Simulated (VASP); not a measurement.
Runs of VASP 6.6.1 on Sb. The structure is that of space group P6_3/mmc (No. 194), or close to it. The cells are those of the table. This isn't the form of Sb at room conditions, which is rhombohedral.

```tsv
task	cell	cutoff (eV)	gap on the mesh (eV)	pressure (GPa)
electric field gradients	a = 3.323, b = 3.323, c = 5.258 Å, angles 90.0, 90.0, 120.0°, 2 atoms	400	none	2.9
electric field gradients	a = 3.268, b = 3.268, c = 5.330 Å, angles 90.0, 90.0, 120.0°, 2 atoms	400	none	(a)
electric field gradients	a = 3.470, b = 3.470, c = 5.330 Å, angles 90.0, 90.0, 120.0°, 2 atoms	400	none	(b)
electric field gradients	a = 3.302, b = 3.302, c = 5.330 Å, angles 90.0, 90.0, 120.0°, 2 atoms	400	none	2.8
single point	a = 3.369, b = 3.369, c = 5.277 Å, angles 90.0, 90.0, 120.0°, 2 atoms	500	none	0.5
```

Alike in all rows: level PBEsol; potentials or basis VASP PAW PBE potentials, release 64 (Sb); no spin polarisation; k mesh 12 × 12 × 7; smearing fermi-dirac 0.05 eV.

**Question.** Estimate the missing entries.

**Answer.** (a) 4.5; (b) -3.7.

Caveats: the PAW data sets were made with another functional, which shifts forces and pressure a little; spin-orbit coupling is left out, which moves the levels of the heavy elements; the cell stands under pressure (at least some runs); the cell stands under tension (at least some runs).

A k mesh can miss the band edges, and the runs leave out spin-orbit coupling on Sb.

A gap of «none» marks levels without a gap at the run's occupations.

Cost: 5 timed runs behind this (inputs of 2 atoms) needed 9.1 to 33 s of wall time each (median 13 s), on one MPI rank of Intel Xeon 8481C. For example: PBEsol single point, 13 s. Launch command: `mpirun -np 1 vasp_std > vasp.out`. The hosts were shared with other jobs.
